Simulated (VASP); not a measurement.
# Cr (Im-3m) in VASP: relaxation of cell and atoms with PBEsol

Aim: the relaxation of cell and atoms of Cr with PBEsol.

Everything below comes from runs of VASP 6.6.1. Logs are shortened: lines on timing, memory, paths and dates and some standing lists are left out, and cuts for length are marked.

### 1 The cell of the first run

Symmetry: Im-3m, No. 229, cubic system. The conventional cell has a = 2.880 Å, b = 2.880 Å, c = 2.880 Å, α = 90.00°, β = 90.00°, γ = 90.00°. Cr (site symmetry m-3m) has 14 Cr at 2.49 to 2.88 Å within 3.3 Å.

### 2 Relaxation of cell and atoms, PBEsol, target pressure 10 GPa, at which the enthalpy is minimised

INCAR reads:

```
ALGO = Fast
EDIFF = 1E-6
EDIFFG = -0.003
ENCUT = 600
GGA = PS
IBRION = 2
ISIF = 3
ISMEAR = 0
LASPH = True
LCHARG = False
LREAL = False
LWAVE = False
NELM = 60
NSW = 80
PREC = Accurate
PSTRESS = 100.0
SIGMA = 0.1
```

KPOINTS reads:

```
k-points
0
Gamma
  38 38 38
```

POSCAR reads:

```
Cr
1.0
    2.8800000000      0.0000000000      0.0000000000
    0.0000000000      2.8800000000      0.0000000000
    0.0000000000      0.0000000000      2.8800000000
Cr
2
Direct
    0.0000000000      0.0000000000      0.0000000000
    0.5000000000      0.5000000000      0.5000000000
```

Potentials or basis: VASP PAW PBE potentials, release 64 (Cr_pv).

Launch:

```console
$ cat potpaw_PBE.64/Cr_pv/POTCAR > POTCAR
$ mpirun -np 1 vasp_std > vasp.out
```

OUTCAR:

```text
EDIFF = 1E-6
   EDIFFG = -0.003
   ENCUT = 600
   GGA = PS
   IBRION = 2
   ISIF = 3
   ISMEAR = 0
   LASPH = True
   LREAL = False
   NELM = 60
   NSW = 80
   PREC = Accurate
   PSTRESS = 100.0

 ion  position               nearest neighbor table
   1  0.000  0.000  0.000-   2 2.49   2 2.49   2 2.49   2 2.49   2 2.49   2 2.49   2 2.49   2 2.49

   2  0.500  0.500  0.500-   1 2.49   1 2.49   1 2.49   1 2.49   1 2.49   1 2.49   1 2.49   1 2.49

  LATTYP: Found a simple cubic cell.
 ALAT       =     2.8800000000

  Lattice vectors:

 A1 = (   2.8800000000,   0.0000000000,   0.0000000000)
 A2 = (   0.0000000000,   2.8800000000,   0.0000000000)
 A3 = (   0.0000000000,   0.0000000000,   2.8800000000)

Analysis of symmetry for initial positions (statically):
=====================================================================
 Subroutine PRICEL returns following result:

  LATTYP: Found a body centered cubic cell.
 ALAT       =     2.8800000000

  Lattice vectors:

 A1 = (   1.4400000000,   1.4400000000,  -1.4400000000)
 A2 = (  -1.4400000000,   1.4400000000,   1.4400000000)
 A3 = (   1.4400000000,  -1.4400000000,   1.4400000000)

   2 primitive cells build up your supercell.

 Routine SETGRP: Setting up the symmetry group for a
 simple cubic supercell.

 Subroutine GETGRP returns: Found 48 space group operations
 (whereof 48 operations were pure point group operations)
 out of a pool of 48 trial point group operations.

The static configuration has the point symmetry O_h .

Analysis of symmetry for dynamics (positions and initial velocities):
=====================================================================
 Subroutine PRICEL returns following result:

  LATTYP: Found a body centered cubic cell.
 ALAT       =     2.8800000000

  Lattice vectors:

 A1 = (   1.4400000000,   1.4400000000,  -1.4400000000)
 A2 = (  -1.4400000000,   1.4400000000,   1.4400000000)
 A3 = (   1.4400000000,  -1.4400000000,   1.4400000000)

   2 primitive cells build up your supercell.

 Routine SETGRP: Setting up the symmetry group for a
 simple cubic supercell.

 Subroutine GETGRP returns: Found 48 space group operations
 (whereof 48 operations were pure point group operations)
 out of a pool of 48 trial point group operations.

The dynamic configuration has the point symmetry O_h .

 Subroutine INISYM returns: Found 48 space group operations
 (whereof 48 operations are pure point group operations),
 and found     2 'primitive' translations

----------------------------------------------------------------------------------------

                                     Primitive cell

  volume of cell :      11.9439

  direct lattice vectors                    reciprocal lattice vectors
     1.440000000  1.440000000 -1.440000000     0.347222222  0.347222222  0.000000000
    -1.440000000  1.440000000  1.440000000     0.000000000  0.347222222  0.347222222
     1.440000000 -1.440000000  1.440000000     0.347222222  0.000000000  0.347222222

  length of vectors
     2.494153163  2.494153163  2.494153163     0.491046376  0.491046376  0.491046376

  position of ions in fractional coordinates (direct lattice)
     0.000000000  0.000000000  0.000000000

  ion indices of the primitive-cell ions
   primitive index   ion index
                 1           1

----------------------------------------------------------------------------------------

 KPOINTS: k-points

Automatic generation of k-mesh.
 Grid dimensions read from file:
 generate k-points for:   38   38   38

 Generating k-lattice:

  Cartesian coordinates                     Fractional coordinates (reciprocal lattice)
     0.009137427  0.000000000  0.000000000     0.026315789  0.000000000  0.000000000
     0.000000000  0.009137427  0.000000000     0.000000000  0.026315789  0.000000000
     0.000000000  0.000000000  0.009137427     0.000000000  0.000000000  0.026315789

  Length of vectors
     0.009137427  0.009137427  0.009137427

  Shift w.r.t. Gamma in fractional coordinates (k-lattice)
     0.000000000  0.000000000  0.000000000

 Subroutine IBZKPT returns following result:
 ===========================================

 Found   1540 irreducible k-points:

 Following reciprocal coordinates:
            Coordinates               Weight
  0.000000  0.000000  0.000000      1.000000
  0.026316  0.000000  0.000000      6.000000
  0.052632  0.000000  0.000000      6.000000
  0.078947  0.000000  0.000000      6.000000
  0.105263  0.000000  0.000000      6.000000
  0.131579  0.000000  0.000000      6.000000
[... 16 lines left out ...]
  0.078947  0.026316  0.000000     24.000000
  0.105263  0.026316  0.000000     24.000000
 [... further k-points ...]
   k-points           NKPTS =   1540   k-points in BZ     NKDIM =   1540   number of bands    NBANDS=     16
   number of dos      NEDOS =    301   number of ions     NIONS =      2
   total plane-waves  NPLWV =  13824
   dimension x,y,z NGX =    24 NGY =   24 NGZ =   24
   dimension x,y,z NGXF=    48 NGYF=   48 NGZF=   48
   ions per type =               2
   NGX,Y,Z   is equivalent  to a cutoff of  13.85, 13.85, 13.85 a.u.
   NGXF,Y,Z  is equivalent  to a cutoff of  27.71, 27.71, 27.71 a.u.
 SYSTEM =  unknown system
   PREC   = accura    normal or accurate (medium, high low for compatibility)
   ISTART =      0    job   : 0-new  1-cont  2-samecut
   ICHARG =      2    charge: 1-file 2-atom 10-const
   ISPIN  =      1    spin polarized calculation?
   LNONCOLLINEAR =      F non collinear calculations
   LSORBIT =      F    spin-orbit coupling
   LASPH  =      T    aspherical Exc in radial PAW
   ENCUT  =  600.0 eV  44.10 Ry    6.64 a.u.   5.75  5.75  5.75*2*pi/ulx,y,z
   NELM   =     60;   NELMIN=  2; NELMDL= -5     # of ELM steps
   EDIFF  = 0.1E-05   stopping-criterion for ELM
   LREAL  =      F    real-space projection
   EDIFFG = -.3E-02   stopping-criterion for IOM
   NSW    =     80    number of steps for IOM
   IBRION =      2    ionic relax: 0-MD 1-quasi-New 2-CG
   NFREE  =      1    steps in history (QN), initial steepest desc. (CG)
   ISIF   =      3    stress and relaxation
   ISYM   =      2    0-nonsym 1-usesym 2-fastsym
   POTIM  = 0.5000    time-step for ionic-motion
   TEBEG  =    0.0;   TEEND  =   0.0 temperature during run
   PSTRESS=  100.0 pullay stress
   NELECT =      24.0000    total number of electrons
   NUPDOWN=      -1.0000    fix difference up-down
   EMIN   =  10.00;   EMAX   =-10.00  energy-range for DOS
   EFERMI =   0.00;   METHOD = LEGACY
   ISMEAR =     0;   SIGMA  =   0.10  broadening in eV -4-tet -1-fermi 0-gaus
   EFERMI_NEDOS =   21; number of points for ismear=-14 and -15
   IALGO  =     68    algorithm
   IMIX   =      4    mixing-type and parameters
     AMIX     =   0.40;   BMIX     =  1.00
     AMIX_MAG =   1.60;   BMIX_MAG =  1.00
  volume/ion in A,a.u.               =      11.94        80.60
  Fermi-wavevector in a.u.,A,eV,Ry     =   1.639656  3.098501 36.578882  2.688472
  Thomas-Fermi vector in A             =   2.730425
   LORBIT       =      0    0 simple, 1 ext, 2 COOP (PROOUT), +10 PAW based schemes
   GGA     = PS    functional components
   LHFCALC =     F    Hartree Fock is set to
   AEXX    =    0.0000 exact exchange contribution
   IVDW    =     0    specifies the selected vdW correction
   LEPSILON=     F    determine dielectric tensor
   LRPA    =     F    only Hartree local field effects (RPA)
 conjugate gradient relaxation of ions
 non-spin polarized calculation
 RMM-DIIS sequential band-by-band and
 Gauss-broadening in eV      SIGMA  =   0.10
  energy-cutoff  :      600.00
  volume of cell :       23.89
 maximum number of plane-waves:       840
 NGX is ok and might be reduce to    24
   NGX = 11   NGY = 11   NGZ = 11

--------------------------------------- Ionic step        1  -------------------------------------------

 number of electron      23.9999979 magnetization

 Free energy of the ion-electron system (eV)
  ---------------------------------------------------
  ext. energy  EPLUGINS =         0.00000000
  ---------------------------------------------------
  free energy    TOTEN  =       -20.39461573 eV

  energy without entropy =      -20.38748323  energy(sigma->0) =      -20.39104948

------------------------ aborting loop because EDIFF is reached ----------------------------------------

  FORCE on cell =-STRESS in cart. coord.  units (eV):
  Direction    XX          YY          ZZ          XY          YZ          ZX
  --------------------------------------------------------------------------------------
  -------------------------------------------------------------------------------------
  Total       -2.6001273     -2.6001273     -2.6001273     -0.0000000      0.0000000      0.0000000
  in kB     -174.3924715   -174.3924715   -174.3924715     -0.0000000      0.0000000      0.0000000
  external PRESSURE =    -274.3924715 kB  Pullay stress =     100.0000000 kB

 VOLUME and BASIS-vectors are now :
 -----------------------------------------------------------------------------
  energy-cutoff  :      600.00
  volume of cell :       23.89
      direct lattice vectors                 reciprocal lattice vectors
     2.880000000  0.000000000  0.000000000     0.347222222  0.000000000  0.000000000
     0.000000000  2.880000000  0.000000000     0.000000000  0.347222222  0.000000000
     0.000000000  0.000000000  2.880000000     0.000000000  0.000000000  0.347222222
[... 198 lines left out ...]
  FREE ENERGIE OF THE ION-ELECTRON SYSTEM (eV)
  ---------------------------------------------------
  free  energy   TOTEN  =       -20.4699812998 eV

  energy  without entropy=      -20.4634876490  energy(sigma->0) =      -20.46673447

  enthalpy is  TOTEN    =       -19.1249001032 eV   P V=        1.3450811966

--------------------------------------- Ionic step        7  -------------------------------------------

 number of electron      24.0000015 magnetization

 Free energy of the ion-electron system (eV)
  ---------------------------------------------------
  ext. energy  EPLUGINS =         0.00000000
  ---------------------------------------------------
  free energy    TOTEN  =       -20.46812237 eV

  energy without entropy =      -20.46163455  energy(sigma->0) =      -20.46487846

 E-fermi :  11.8841     XC(G=0): -14.2557

 val. band max:       11.8832213009   @ k =   0.4211   0.0526   0.0263
 cond. band min:      11.8843126204   @ k =   0.2105   0.2105   0.0263
 fundamental gap:      0.0010913195
 Fermi energy:        11.8841461821

 k-point     1 :       0.0000    0.0000    0.0000
  band No.  band energies     occupation
      1     -31.3971      2.00000
      2     -31.3971      2.00000
      3     -31.3971      2.00000
      4     -30.6111      2.00000
      5     -30.6111      2.00000
      6     -30.6111      2.00000
[... 8 lines left out ...]
     15      14.5908      0.00000
     16      14.5908      0.00000
[... 419 lines left out ...]
 k-point    24 :       0.1053    0.0263    0.0000
  band No.  band energies     occupation
      1     -31.4054      2.00000
      2     -31.3732      2.00000
      3     -31.3674      2.00000
      4     -30.6666      2.00000
      5     -30.6322      2.00000
      6     -30.6258      2.00000
[... 8 lines left out ...]
     15      14.1855      0.00000
     16      14.2237      0.00000

 [... further k-points ...]

------------------------ aborting loop because EDIFF is reached ----------------------------------------

  FORCE on cell =-STRESS in cart. coord.  units (eV):
  Direction    XX          YY          ZZ          XY          YZ          ZX
  --------------------------------------------------------------------------------------
  -------------------------------------------------------------------------------------
  Total        1.3450420      1.3450420      1.3450420     -0.0000000     -0.0000000     -0.0000000
  in kB      100.1388075    100.1388075    100.1388075     -0.0000000     -0.0000000     -0.0000000
  external PRESSURE =       0.1388075 kB  Pullay stress =     100.0000000 kB

 VOLUME and BASIS-vectors are now :
 -----------------------------------------------------------------------------
  energy-cutoff  :      600.00
  volume of cell :       21.52
      direct lattice vectors                 reciprocal lattice vectors
     2.781514550 -0.000000000  0.000000000     0.359516365  0.000000000 -0.000000000
    -0.000000000  2.781514550 -0.000000000     0.000000000  0.359516365 -0.000000000
     0.000000000  0.000000000  2.781514550    -0.000000000  0.000000000  0.359516365

 POSITION                                       TOTAL-FORCE (eV/Angst)
 -----------------------------------------------------------------------------------
      0.00000     -0.00000      0.00000         0.000000     -0.000000     -0.000000
      1.39076      1.39076      1.39076        -0.000000      0.000000      0.000000
 -----------------------------------------------------------------------------------
    total drift:                                0.000000      0.000000     -0.000000

  FREE ENERGIE OF THE ION-ELECTRON SYSTEM (eV)
  ---------------------------------------------------
  free  energy   TOTEN  =       -20.4681223660 eV

  energy  without entropy=      -20.4616345528  energy(sigma->0) =      -20.46487846

  enthalpy is  TOTEN    =       -19.1249448113 eV   P V=        1.3431775547

 reached required accuracy - stopping structural energy minimisation
```

It took 66 min on 1 thread of Oxide Virtual Turin-like, shared host; peak memory 0.69 GiB.

What came out:

```yaml
Free_energy: -20.4681 eV
Relaxed_volume: 10.76 Å³/atom
Relaxed_cell: a = 2.782 Å, b = 2.782 Å, c = 2.782 Å, α = 90.00°, β = 90.00°, γ = 90.00°
Space_group_after_relaxing_to_0.1_Å: Im-3m (No. 229)
Energy_change_on_relaxing_the_run_minimises_the_enthalpy: -36.8 meV/atom
Ionic_steps: 7
Pressure_after_relaxing: 10.0 GPa
Band_gap_on_the_k_mesh: zero (bands 12 and 13 overlap by 1.70 eV)
```

Step by step:
| step | energy change (eV) | largest force (eV/Å) | pressure (GPa) | volume (Å³) |
| --- | --- | --- | --- | --- |
| 1 | 0.0000 | 0.0000 | -17.44 | 23.89 |
| 2 | 1.2645 | 0.0000 | 112.73 | 17.49 |
| 3 | -0.0824 | 0.0000 | 7.52 | 21.68 |
| 4 | -0.0754 | 0.0000 | 9.53 | 21.55 |
| 5 | -0.0726 | 0.0000 | 10.24 | 21.51 |
| 6 | -0.0754 | 0.0000 | 9.53 | 21.55 |
| 7 | -0.0735 | 0.0000 | 10.01 | 21.52 |

Final structure:
```cif
data_structure
_symmetry_space_group_name_H-M 'P 1'
_symmetry_Int_Tables_number 1
_cell_length_a 2.7815
_cell_length_b 2.7815
_cell_length_c 2.7815
_cell_angle_alpha 90.000
_cell_angle_beta 90.000
_cell_angle_gamma 90.000
_cell_volume 21.52
loop_
_atom_site_label
_atom_site_type_symbol
_atom_site_fract_x
_atom_site_fract_y
_atom_site_fract_z
_atom_site_occupancy
Cr1 Cr 0.00000 0.00000 0.00000 1
Cr2 Cr 0.50000 0.50000 0.50000 1
```

Levels at points of the mesh, in eV from the Fermi level:
| k point | band 10 | band 11 | band 12 | band 13 | band 14 | band 15 |
| --- | --- | --- | --- | --- | --- | --- |
| (0.00, 0.00, 0.00) | -1.02 | -1.02 | -1.02 | 1.20 | 1.20 | 2.71 |
| (0.50, 0.00, 0.00) | -2.09 | -0.46 | -0.46 | -0.46 | -0.46 | 0.73 |
| (0.50, 0.50, 0.00) | -2.74 | 1.23 | 1.23 | 1.29 | 1.29 | 1.59 |
| (0.50, 0.50, 0.50) | -2.53 | -2.53 | -2.53 | 1.66 | 1.66 | 1.66 |

Caveat: the cell is relaxed towards a set pressure, so the run minimises the enthalpy, not the energy; the PAW data sets were made with another functional, which shifts forces and pressure a little; the run has no spin polarisation. Spin polarisation is off, so any magnetic state and its effect on volume and gap are missing.
